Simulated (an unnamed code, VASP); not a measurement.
**Two plane-wave programs on C**

```
CELL_PARAMETERS angstrom
2.55354 1.47429 6.68960
-2.55354 1.47429 6.68960
0.00000 -2.94857 6.68960
ATOMIC_POSITIONS crystal
C 0.92426 0.65126 0.92426
C 0.92426 0.92426 0.65126
C 0.65126 0.92426 0.92426
C 0.07574 0.34874 0.07574
C 0.34874 0.07574 0.07574
C 0.07574 0.07574 0.34874
C 0.15143 0.69640 0.15143
C 0.15143 0.15143 0.69640
C 0.69640 0.15143 0.15143
C 0.84857 0.30360 0.84857
C 0.30360 0.84857 0.84857
C 0.84857 0.84857 0.30360
```

Alike in both runs: functional r2SCAN; k mesh 6 × 6 × 6; occupations gaussian, width 0.1 eV; no spin polarisation.

The unnamed code relaxed the structure, and its values are those at the end. VASP's run is a single point on that final structure, the one shown.

```csv
,VASP,unnamed code
version,VASP 6.6.1,unnamed code
potentials or method,"VASP PAW PBE potentials, release 64 (C)","scalar-relativistic, plane waves, PAW"
plane-wave cutoff (eV),520,500
valence electrons in the cell,48,48
```

The unnamed code gave:

| Property | Result |
| --- | --- |
| gap on the k mesh at the Fermi level (eV) | none |
| pressure (GPa) | 0.1 |
| rms of the force components (eV/Å) | 0.006 |

Problem. What did VASP give for the same quantities?

Solution. gap on the k mesh at the Fermi level (eV): none; pressure (GPa): 0.5; rms of the force components (eV/Å): 0.067.

VASP's potentials were made for PBE, not for r2SCAN. A gap of «none» marks a metal or a gap that the smearing closes.
